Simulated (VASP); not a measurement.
# SrErAs3 in VASP: a series of runs

Runs on SrErAs3. Level: PBE. Tasks: single point, relaxation of cell and atoms.

Program: VASP 6.6.1. These are calculated values, not measurements. Logs are shortened: lines on timing, memory, paths and dates and some standing lists are left out, and cuts for length are marked.

**1. The cell of the first run**

The structure is hexagonal, space group P-62m (No. 189). The conventional cell has a = 4.793 Å, b = 4.793 Å, c = 6.405 Å, α = 90.00°, β = 90.00°, γ = 120.00°. Within 3.3 Å of Sr (site symmetry -62m) lie 6 As at 2.38 to 2.42 Å and 2 Er at 3.20 Å. Within 4.2 Å of Er (site symmetry -62m) lie 2 Sr at 3.20 Å and 12 As at 3.99 to 4.01 Å. Within 3.1 Å of As (site symmetry m2m) lie 2 Sr at 2.38 to 2.42 Å and 4 As at 2.40 Å.

The cell was generated, and may not be a known phase.

**2. Single point, PBE**

Contents of INCAR:

```
ALGO     = Normal         # electronic algorithm
EDIFF    = 1E-6           # SCF threshold, eV
ENCUT    = 500            # plane-wave cutoff, eV
GGA      = PE             # functional
GGA_COMPAT= False        
ISIF     = 2              # what is computed and relaxed
ISMEAR   = 0              # smearing method
LASPH    = True           # aspherical terms in the spheres
LCHARG   = False          # write CHGCAR
LMAXMIX  = 6              # l up to which the mixer works
LREAL    = False          # projectors in reciprocal space
LWAVE    = False          # write WAVECAR
NBANDS   = 25             # bands
NELM     = 200            # most SCF steps
PREC     = Accurate       # precision mode
SIGMA    = 0.1            # smearing width, eV
```

Contents of KPOINTS:

```
k-points
0
Gamma
  6 6 4
```

Contents of POSCAR:

```
SrErAs3
1.0
    4.7928525300      0.0000000000      0.0000000000
   -2.3964262600      4.1507320400      0.0000000000
    0.0000000000      0.0000000000      6.4050018000
Sr Er As
1 1 3
Direct
    0.0000000000      0.0000000000      0.5000000000
    0.0000000000      0.0000000000      0.0000000000
    0.4958646000      0.0000000000      0.5000000000
    0.0000000000      0.4958646000      0.5000000000
    0.5041354000      0.5041354000      0.5000000000
```

Potentials or basis: VASP PAW PBE potentials, release 64 (Sr_sv, Er_3, As), 4f in core.

On the command line:

```bash
> cat potpaw_PBE.64/Sr_sv/POTCAR potpaw_PBE.64/Er_3/POTCAR potpaw_PBE.64/As/POTCAR > POTCAR
> mpirun -np 1 vasp_std > vasp.out
```

OUTCAR:

```text
EDIFF = 1E-6
   ENCUT = 500
   GGA = PE
   ISIF = 2
   ISMEAR = 0
   LASPH = True
   LREAL = False
   NELM = 200
   PREC = Accurate

 ion  position               nearest neighbor table
   1  0.000  0.000  0.500-   4 2.38   5 2.38   3 2.38   4 2.42   5 2.42   3 2.42   2 3.20   2 3.20

   2  0.000  0.000  0.000-   1 3.20   1 3.20
   3  0.496  0.000  0.500-   1 2.38   5 2.40   5 2.40   4 2.40   4 2.40   1 2.42
   4  0.000  0.496  0.500-   1 2.38   3 2.40   3 2.40   5 2.40   5 2.40   1 2.42
   5  0.504  0.504  0.500-   1 2.38   3 2.40   3 2.40   4 2.40   4 2.40   1 2.42

  LATTYP: Found a hexagonal cell.
 ALAT       =     4.7928525300
 C/A-ratio  =     1.3363652981

  Lattice vectors:

 A1 = (   4.7928525300,   0.0000000000,   0.0000000000)
 A2 = (  -2.3964262600,   4.1507320400,   0.0000000000)
 A3 = (   0.0000000000,   0.0000000000,   6.4050018000)

Analysis of symmetry for initial positions (statically):
=====================================================================
 Subroutine PRICEL returns:
 Original cell was already a primitive cell.

 Routine SETGRP: Setting up the symmetry group for a
 hexagonal supercell.

 Subroutine GETGRP returns: Found 12 space group operations
 (whereof 12 operations were pure point group operations)
 out of a pool of 24 trial point group operations.

The static configuration has the point symmetry D_3h.

Analysis of symmetry for dynamics (positions and initial velocities):
=====================================================================
 Subroutine PRICEL returns:
 Original cell was already a primitive cell.

 Routine SETGRP: Setting up the symmetry group for a
 hexagonal supercell.

 Subroutine GETGRP returns: Found 12 space group operations
 (whereof 12 operations were pure point group operations)
 out of a pool of 24 trial point group operations.

The dynamic configuration has the point symmetry D_3h.

 Subroutine INISYM returns: Found 12 space group operations
 (whereof 12 operations are pure point group operations),
 and found     1 'primitive' translations

----------------------------------------------------------------------------------------

                                     Primitive cell

[... 89 lines left out ...]
   LASPH  =      T    aspherical Exc in radial PAW
   ENCUT  =  500.0 eV  36.75 Ry    6.06 a.u.   8.74  8.74 11.68*2*pi/ulx,y,z
   NELM   =    200;   NELMIN=  2; NELMDL= -5     # of ELM steps
   EDIFF  = 0.1E-05   stopping-criterion for ELM
   LREAL  =      F    real-space projection
   EDIFFG = 0.1E-04   stopping-criterion for IOM
   NSW    =      0    number of steps for IOM
   IBRION =     -1    ionic relax: 0-MD 1-quasi-New 2-CG
   NFREE  =      0    steps in history (QN), initial steepest desc. (CG)
   ISIF   =      2    stress and relaxation
   ISYM   =      2    0-nonsym 1-usesym 2-fastsym
   POTIM  = 0.5000    time-step for ionic-motion
   TEBEG  =    0.0;   TEEND  =   0.0 temperature during run
   PSTRESS=    0.0 pullay stress
   NELECT =      34.0000    total number of electrons
   NUPDOWN=      -1.0000    fix difference up-down
   EMIN   =  10.00;   EMAX   =-10.00  energy-range for DOS
   EFERMI =   0.00;   METHOD = LEGACY
   ISMEAR =     0;   SIGMA  =   0.10  broadening in eV -4-tet -1-fermi 0-gaus
   EFERMI_NEDOS =   21; number of points for ismear=-14 and -15
   IALGO  =     38    algorithm
   IMIX   =      4    mixing-type and parameters
     AMIX     =   0.40;   BMIX     =  1.00
     AMIX_MAG =   1.60;   BMIX_MAG =  1.00
  volume/ion in A,a.u.               =      25.48       171.97
  Fermi-wavevector in a.u.,A,eV,Ry     =   1.053954  1.991685 15.113620  1.110820
  Thomas-Fermi vector in A             =   2.189096
   LORBIT       =      0    0 simple, 1 ext, 2 COOP (PROOUT), +10 PAW based schemes
   GGA     = PE    functional components
   LHFCALC =     F    Hartree Fock is set to
   AEXX    =    0.0000 exact exchange contribution
   IVDW    =     0    specifies the selected vdW correction
   LEPSILON=     F    determine dielectric tensor
   LRPA    =     F    only Hartree local field effects (RPA)
 non-spin polarized calculation
 Gauss-broadening in eV      SIGMA  =   0.10
  energy-cutoff  :      500.00
  volume of cell :      127.42
 maximum number of plane-waves:      3263
 NGX is ok and might be reduce to    36

 number of electron      33.9999999 magnetization

 Free energy of the ion-electron system (eV)
  ---------------------------------------------------
  ext. energy  EPLUGINS =         0.00000000
  ---------------------------------------------------
  free energy    TOTEN  =        -8.98288424 eV

  energy without entropy =       -8.96474262  energy(sigma->0) =       -8.97381343

 E-fermi :   4.3534     XC(G=0):  -9.3306

 val. band max:        4.3458399031   @ k =   0.0000   0.0000   0.2500
 cond. band min:       4.3698958857   @ k =   0.0000   0.0000   0.2500
 fundamental gap:      0.0240559826
 Fermi energy:         4.3533562894

 k-point     1 :       0.0000    0.0000    0.0000
  band No.  band energies     occupation
      1     -30.0218      2.00000
      2     -22.5947      2.00000
      3     -22.5947      2.00000
      4     -22.4837      2.00000
      5     -13.6565      2.00000
      6     -13.6565      2.00000
[... 577 lines left out ...]
     24       6.1160      0.00000
     25       6.8789      0.00000

------------------------ aborting loop because EDIFF is reached ----------------------------------------

  FORCE on cell =-STRESS in cart. coord.  units (eV):
  Direction    XX          YY          ZZ          XY          YZ          ZX
  --------------------------------------------------------------------------------------
  -------------------------------------------------------------------------------------
  Total       47.5718270     47.5718268     -1.8997161      0.0000001     -0.0000000      0.0000000
  in kB      598.1669217    598.1669195    -23.8869817      0.0000007     -0.0000000      0.0000000
  external PRESSURE =     390.8156198 kB  Pullay stress =       0.0000000 kB

 VOLUME and BASIS-vectors are now :
 -----------------------------------------------------------------------------
  energy-cutoff  :      500.00
  volume of cell :      127.42
      direct lattice vectors                 reciprocal lattice vectors
     4.792852530  0.000000000  0.000000000     0.208644016  0.120460679  0.000000000
    -2.396426260  4.150732040  0.000000000     0.000000000  0.240921358  0.000000000
     0.000000000  0.000000000  6.405001800     0.000000000  0.000000000  0.156127981

 POSITION                                       TOTAL-FORCE (eV/Angst)
 -----------------------------------------------------------------------------------
      0.00000      0.00000      3.20250        -0.000000      0.000000      0.000000
      0.00000      0.00000      0.00000        -0.000000      0.000000      0.000000
      2.37661      0.00000      3.20250         0.558598      0.000000      0.000000
     -1.18830      2.05820      3.20250        -0.279299      0.483760      0.000000
      1.20812      2.09253      3.20250        -0.279299     -0.483760     -0.000000
 -----------------------------------------------------------------------------------
    total drift:                                0.000000      0.000000     -0.000000

  FREE ENERGIE OF THE ION-ELECTRON SYSTEM (eV)
  ---------------------------------------------------
  free  energy   TOTEN  =        -8.9828842435 eV

  energy  without entropy=       -8.9647426206  energy(sigma->0) =       -8.97381343
```

stdout:

```text
POSCAR found type information on POSCAR SrErAs
 POSCAR found :  3 types and       5 ions
 scaLAPACK will be used
 LDA part: xc-table for (Slater+PW92), standard interpolation
 POSCAR, INCAR and KPOINTS ok, starting setup
 FFT: planning ... GRIDC
 FFT: planning ... GRID_SOFT
 FFT: planning ... GRID
 WAVECAR not read
 entering main loop
```

It took 43 s on 1 thread of Intel Xeon 6975P-C (Granite Rapids), shared host; peak memory 0.27 GiB.

Results:

- Free energy: -8.9829 eV
- Pressure: 39.1 GPa
- Largest force: 0.559 eV/Å
- Band gap on the k mesh: zero (bands 17 and 18 overlap by 0.81 eV)

Forces on the atoms (eV/Å):
```
Sr   0.000  0.000  0.000
Er   0.000  0.000  0.000
As   0.559  0.000  0.000
As  -0.279  0.484  0.000
As  -0.279 -0.484  0.000
```

Levels at points of the mesh, in eV from the Fermi level:
```tsv
k point	band 15	band 16	band 17	band 18	band 19	band 20
(0.00, 0.00, 0.00)	-1.78	-0.26	0.05	0.05	0.50	0.50
(0.50, 0.00, 0.00)	-1.64	-1.58	-0.11	-0.05	0.34	0.63
(0.00, 0.00, 0.50)	-1.09	-0.24	-0.24	0.37	1.42	1.44
(0.50, 0.00, 0.50)	-1.18	-0.11	0.28	0.48	0.69	0.82
```

Caveat: the stress differs along the axes, from -2 to 60 GPa; spin-orbit coupling is left out, which moves the levels of the heavy elements; the 4f electrons are frozen in the core, so they carry no moment and show no levels. Spin polarisation is off, so any magnetic state and its effect on volume and gap are missing.

**3. Single point, PBE**

This run uses another cell than the first one, of 36.60 Å³/atom.

Contents of INCAR:

```
SYSTEM = SrErAs3
PREC = Accurate ; ENCUT = 500
EDIFF = 1E-6 ; ISMEAR = 0
SIGMA = 0.1 ; LREAL = .FALSE.
LASPH = .TRUE. ; NELM = 200
ALGO = Normal ; ISIF = 2
LWAVE = .FALSE. ; LCHARG = .TRUE.
GGA = PE ; LELF = .TRUE.
LVHAR = .TRUE. ; NBANDS = 25
GGA_COMPAT = .FALSE. ; LMAXMIX = 6
```

Contents of KPOINTS:

```
Automatic mesh
0
G
  6 6 6
  0 0 0
```

Contents of POSCAR:

```
SrErAs3
1.0
    5.8510787114      0.0000000000      0.0000000000
   -2.9255393557      5.0671828036      0.0000000000
    0.0000000000      0.0000000000      6.1728037751
Sr Er As
1 1 3
Direct
    0.0000000000      0.0000000000      0.5000000000
    0.0000000000      0.0000000000      0.0000000000
    0.5000000000      0.0000000000      0.5000000000
    0.0000000000      0.5000000000      0.5000000000
    0.5000000000      0.5000000000      0.5000000000
```

Potentials or basis: VASP PAW PBE potentials, release 64 (Sr_sv, Er_3, As), 4f in core.

On the command line:

```bash
> cat potpaw_PBE.64/Sr_sv/POTCAR potpaw_PBE.64/Er_3/POTCAR potpaw_PBE.64/As/POTCAR > POTCAR
> mpirun -np 1 vasp_std > vasp.out
```

OUTCAR:

```text
SYSTEM = SrErAs3
   PREC = Accurate
   ENCUT = 500
   EDIFF = 1E-6
   ISMEAR = 0
   LREAL = .FALSE.
   LASPH = .TRUE.
   NELM = 200
   ISIF = 2
   GGA = PE

 ion  position               nearest neighbor table
   1  0.000  0.000  0.500-   4 2.93   5 2.93   4 2.93   5 2.93   3 2.93   3 2.93   2 3.09   2 3.09

   2  0.000  0.000  0.000-   1 3.09   1 3.09
   3  0.500  0.000  0.500-   1 2.93   1 2.93
   4  0.000  0.500  0.500-   1 2.93   1 2.93
   5  0.500  0.500  0.500-   1 2.93   1 2.93

  LATTYP: Found a hexagonal cell.
 ALAT       =     5.8510787114
 C/A-ratio  =     1.0549855983

  Lattice vectors:

 A1 = (   5.8510787114,   0.0000000000,   0.0000000000)
 A2 = (  -2.9255393557,   5.0671828036,   0.0000000000)
 A3 = (   0.0000000000,   0.0000000000,   6.1728037751)

Analysis of symmetry for initial positions (statically):
=====================================================================
 Subroutine PRICEL returns:
 Original cell was already a primitive cell.

 Routine SETGRP: Setting up the symmetry group for a
 hexagonal supercell.

 Subroutine GETGRP returns: Found 24 space group operations
 (whereof 24 operations were pure point group operations)
 out of a pool of 24 trial point group operations.

The static configuration has the point symmetry D_6h.

Analysis of symmetry for dynamics (positions and initial velocities):
=====================================================================
 Subroutine PRICEL returns:
 Original cell was already a primitive cell.

 Routine SETGRP: Setting up the symmetry group for a
 hexagonal supercell.

 Subroutine GETGRP returns: Found 24 space group operations
 (whereof 24 operations were pure point group operations)
 out of a pool of 24 trial point group operations.

The dynamic configuration has the point symmetry D_6h.

 Subroutine INISYM returns: Found 24 space group operations
 (whereof 24 operations are pure point group operations),
[... 121 lines left out ...]
     AMIX     =   0.40;   BMIX     =  1.00
     AMIX_MAG =   1.60;   BMIX_MAG =  1.00
  volume/ion in A,a.u.               =      36.60       247.01
  Fermi-wavevector in a.u.,A,eV,Ry     =   0.934127  1.765245 11.872364  0.872594
  Thomas-Fermi vector in A             =   2.060900
   LORBIT       =      0    0 simple, 1 ext, 2 COOP (PROOUT), +10 PAW based schemes
   GGA     = PE    functional components
   LHFCALC =     F    Hartree Fock is set to
   AEXX    =    0.0000 exact exchange contribution
   IVDW    =     0    specifies the selected vdW correction
   LEPSILON=     F    determine dielectric tensor
   LRPA    =     F    only Hartree local field effects (RPA)
 non-spin polarized calculation
 Gauss-broadening in eV      SIGMA  =   0.10
  energy-cutoff  :      500.00
  volume of cell :      183.01
 maximum number of plane-waves:      4679
 NGX is ok and might be reduce to    48

 number of electron      33.9999999 magnetization

 Free energy of the ion-electron system (eV)
  ---------------------------------------------------
  ext. energy  EPLUGINS =         0.00000000
  ---------------------------------------------------
  free energy    TOTEN  =       -17.12255490 eV

  energy without entropy =      -17.10905513  energy(sigma->0) =      -17.11580501

 E-fermi :   1.6861     XC(G=0):  -7.9658

 val. band max:        1.6473206140   @ k =   0.5000   0.0000   0.1667
 cond. band min:       1.6956566511   @ k =   0.0000   0.0000   0.0000
 fundamental gap:      0.0483360371
 Fermi energy:         1.6861387304

 k-point     1 :       0.0000    0.0000    0.0000
  band No.  band energies     occupation
      1     -32.5727      2.00000
      2     -25.4267      2.00000
      3     -25.4267      2.00000
      4     -25.3276      2.00000
      5     -14.9330      2.00000
      6     -14.8327      2.00000
[... 661 lines left out ...]
     24       3.5145      0.00000
     25       3.9896      0.00000

 [... further k-points ...]

------------------------ aborting loop because EDIFF is reached ----------------------------------------

  FORCE on cell =-STRESS in cart. coord.  units (eV):
  Direction    XX          YY          ZZ          XY          YZ          ZX
  --------------------------------------------------------------------------------------
  -------------------------------------------------------------------------------------
  Total        0.1512788      0.1512788      0.0511370     -0.0000000     -0.0000000     -0.0000000
  in kB        1.3243527      1.3243527      0.4476726     -0.0000000     -0.0000000     -0.0000000
  external PRESSURE =       1.0321260 kB  Pullay stress =       0.0000000 kB

 VOLUME and BASIS-vectors are now :
 -----------------------------------------------------------------------------
  energy-cutoff  :      500.00
  volume of cell :      183.01
      direct lattice vectors                 reciprocal lattice vectors
     5.851078711  0.000000000  0.000000000     0.170908656  0.098674159  0.000000000
    -2.925539356  5.067182804  0.000000000     0.000000000  0.197348317  0.000000000
     0.000000000  0.000000000  6.172803775     0.000000000  0.000000000  0.162000938

 POSITION                                       TOTAL-FORCE (eV/Angst)
 -----------------------------------------------------------------------------------
      0.00000      0.00000      3.08640        -0.000000      0.000000      0.000000
      0.00000      0.00000      0.00000         0.000000      0.000000      0.000000
      2.92554      0.00000      3.08640         0.000000      0.000000      0.000000
     -1.46277      2.53359      3.08640        -0.000000      0.000000      0.000000
      1.46277      2.53359      3.08640         0.000000      0.000000      0.000000
 -----------------------------------------------------------------------------------
    total drift:                                0.000000      0.000000     -0.000000

  FREE ENERGIE OF THE ION-ELECTRON SYSTEM (eV)
  ---------------------------------------------------
  free  energy   TOTEN  =       -17.1225549012 eV

  energy  without entropy=      -17.1090551278  energy(sigma->0) =      -17.11580501
```

stdout:

```text
POSCAR found type information on POSCAR SrErAs
 POSCAR found :  3 types and       5 ions
 scaLAPACK will be used
 LDA part: xc-table for (Slater+PW92), standard interpolation
 POSCAR, INCAR and KPOINTS ok, starting setup
 FFT: planning ... GRIDC
 FFT: planning ... GRID_SOFT
 FFT: planning ... GRID
 WAVECAR not read
 entering main loop
```

It took 1.8 min on 1 thread of Intel Xeon 6975P-C (Granite Rapids), shared host; peak memory 0.38 GiB.

Results:

- Free energy: -17.1226 eV
- Pressure: 0.1 GPa
- Band gap on the k mesh: zero (bands 17 and 18 overlap by 0.96 eV)

Levels at points of the mesh, in eV from the Fermi level:
```tsv
k point	band 15	band 16	band 17	band 18	band 19	band 20
(0.00, 0.00, 0.00)	-1.86	0.01	0.01	0.04	0.46	0.46
(0.50, 0.00, 0.00)	-1.05	-0.80	-0.45	-0.23	-0.04	0.43
(0.00, 0.00, 0.50)	-0.19	-0.19	0.72	1.21	1.21	1.39
(0.50, 0.00, 0.50)	-0.65	-0.41	-0.39	-0.04	0.44	0.80
```

Caveat: spin-orbit coupling is left out, which moves the levels of the heavy elements; the 4f electrons are frozen in the core, so they carry no moment and show no levels. Spin polarisation is off, so any magnetic state and its effect on volume and gap are missing.

**4. Single point, PBE**

This run uses another cell than the first one, of 36.86 Å³/atom.

Contents of INCAR:

```
SYSTEM = SrErAs3
PREC = Accurate ; ENCUT = 500
EDIFF = 1E-6 ; ISMEAR = 0
SIGMA = 0.1 ; LREAL = .False.
LASPH = .True. ; NELM = 200
ALGO = Normal ; ISIF = 2
LWAVE = .False. ; LCHARG = .False.
GGA = PE ; NBANDS = 25
GGA_COMPAT = .False. ; LMAXMIX = 6
```

Contents of KPOINTS:

```
regular mesh
0
Gamma
  6 6 4
  0 0 0
```

Contents of POSCAR:

```
SrErAs3
1.0
    5.8541085267     -0.0000000035      0.0000000000
   -2.9270542603      5.0698067024      0.0000000000
    0.0000000000      0.0000000000      6.2089998336
Sr Er As
1 1 3
Direct
    0.0000000000      0.0000000000      0.5000000000
    0.0000000000      0.0000000000      0.0000000000
    0.5000017323      0.0000000000      0.5000000000
    0.0000000000      0.5000017323      0.5000000000
    0.4999982677      0.4999982677      0.5000000000
```

On the command line:

```bash
> cat potpaw_PBE.64/Sr_sv/POTCAR potpaw_PBE.64/Er_3/POTCAR potpaw_PBE.64/As/POTCAR > POTCAR
> mpirun -np 1 vasp_std > vasp.out
```

It took 80 s on 1 thread of Intel Xeon 6975P-C (Granite Rapids), shared host; peak memory 0.37 GiB.

The run converged. Its results:

- Free energy: -17.1272 eV
- Pressure: 0.1 GPa
- Band gap on the k mesh: zero (bands 17 and 18 overlap by 0.91 eV)

Stress tensor (GPa, compression positive):
```
0.13 0.00 0.00
0.00 0.13 0.00
0.00 0.00 0.05
```

Levels at points of the mesh, in eV from the Fermi level:
```tsv
k point	band 15	band 16	band 17	band 18	band 19	band 20
(0.00, 0.00, 0.00)	-1.90	0.00	0.00	0.01	0.43	0.43
(0.50, 0.00, 0.00)	-1.07	-0.81	-0.47	-0.25	-0.06	0.40
(0.00, 0.00, 0.50)	-0.21	-0.21	0.65	1.17	1.17	1.31
(0.50, 0.00, 0.50)	-0.67	-0.43	-0.40	-0.06	0.39	0.75
```

Caveat: spin-orbit coupling is left out, which moves the levels of the heavy elements; the 4f electrons are frozen in the core, so they carry no moment and show no levels. Spin polarisation is off, so any magnetic state and its effect on volume and gap are missing.

(Continued in part 2 of 2.)

The gap in the log of VASP goes by the Fermi energy; the results here count the filled bands.